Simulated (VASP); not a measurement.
Set up this calculation in VASP 6.6.1, as the native input.

* Task: relaxation of cell and atoms
* Functional: PBE
* Potentials or basis: VASP PAW PBE potentials, release 64 (Yb)
* Cutoff: 690 eV
* k mesh: 14 × 14 × 8
* Occupations: fermi-dirac, width 0.05 eV
* Spin: no spin polarisation
* Target pressure: 23 GPa
* Dipole correction: no
* Second try: not_converged
* Further INCAR settings: ALGO = All; EDIFF = 1e-07; IBRION = 2; EDIFFG = -0.005; NSW = 32; ISIF = 3

The structure of Yb lies in POSCAR:

```
Yb
1.0
    3.1233372518      0.0000000000      0.0000000000
   -1.5616686259      2.7048894047      0.0000000000
    0.0000000000      0.0000000000      5.0705445769
Yb
2
Direct
    0.3333333333      0.6666666667      0.2500000000
    0.6666666667      0.3333333333      0.7500000000
```

This isn't the form of Yb at room conditions, which is fcc.

One way to write it, as run:

INCAR

```
SYSTEM = Yb
  PREC = Accurate
  ENCUT = 690
  EDIFF = 1E-7
  ISMEAR = -1
  SIGMA = 0.05
  LREAL = .FALSE.
  LASPH = .TRUE.
  NELM = 300
  ALGO = All
  ISIF = 3
  LWAVE = .FALSE.
  LCHARG = .FALSE.
  GGA = PE
  IBRION = 2
  NSW = 32
  EDIFFG = -0.005
  PSTRESS = 230.0
  GGA_COMPAT = .FALSE.
  NELMIN = 4
  LMAXMIX = 6
  ISEARCH = 1
  KPAR = 4
```

KPOINTS

```
Automatic mesh
0
G
  14 14 8
  0 0 0
```

Potentials or basis: VASP PAW PBE potentials, release 64 (Yb).

Command:

```sh
$ cat potpaw_PBE.64/Yb/POTCAR > POTCAR
$ mpirun -np 4 vasp_std > vasp.out
```

Results of the run:

```
Relaxed volume                                             : 21.44 Å³/atom
Relaxed cell                                               : a = 3.124 Å, b = 3.124 Å, c = 5.074 Å, α = 90.00°, β = 90.00°, γ = 120.00°
Space group after relaxing (to 0.1 Å)                      : P6_3/mmc (No. 194)
Energy change on relaxing (the run minimises the enthalpy) : -3.6 meV/atom
Ionic steps                                                : 5
Pressure after relaxing                                    : 23.0 GPa
Band gap on the k mesh                                     : zero (bands 24 and 25 overlap by 0.63 eV)
```

Caveat: the cell is relaxed towards a set pressure, so the run minimises the enthalpy, not the energy; spin-orbit coupling is left out, which moves the levels of the heavy elements.

It took 12 min on 4 MPI ranks on AMD EPYC 7R43 64-Core Processor (Zen 3), with other jobs on the host, peak memory 0.5 GiB a rank.
